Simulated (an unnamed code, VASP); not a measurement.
# Si in VASP and in the unnamed code

```
Si
1.0
     3.86771    0.00000    0.00000
     0.00000    5.46976    0.00000
     0.00000    0.00000   29.66942
Si
8
Cartesian
  1.9339 1.4600 7.3966
  0.0000 5.8986 6.5437
  0.0000 4.6731 8.5897
  1.9339 3.3156 8.8370
  1.9339 1.8923 10.7646
  0.0000 5.9949 10.5620
  0.0000 4.6514 12.4412
  1.9339 3.4007 12.6755
```

Alike in both runs: task single point; functional PBE; k mesh 7 × 5 × 1; occupations gaussian, width 0.05 eV; no spin polarisation.

```csv
,VASP,unnamed code
version,VASP 6.6.1,unnamed code
potentials or method,"VASP PAW PBE potentials, release 64 (Si)","scalar-relativistic, plane waves, PAW"
plane-wave cutoff (eV),520,420
valence electrons in the cell,32,32
```

```csv
,VASP,unnamed code,unnamed code less VASP
gap on the k mesh at the Fermi level (eV),none,none,-
rms of the force components (eV/Å),0.236,0.236,-0.0009
"work function, face that differs most (eV)",4.92,4.92,-0.003
```

Atom by atom the forces differ by 0.003 eV/Å (rms over components). A gap of «none» marks a metal or a gap that the smearing closes. The unnamed code's warnings: xc potential rough in thin density.

How long it took:

|  | VASP | unnamed code |
| --- | --- | --- |
| wall time | not given | 11 s |
| run on | 1 core | 4 threads |
| processor | virtual AMD Turin | Intel Xeon Platinum 8259CL (Skylake/Cascade Lake) |
| launch command | `mpirun -np 1 vasp_std > vasp.out` | `dft run input.yaml --threads 4 --pin off --max-ram 10240MiB --backend cpu --events-out ev --progress --plain --runs-dir out` |

Each time is that of a single run on a shared host, so it is rough. A run may also have computed things that aren't shown. The unnamed code was a development build.
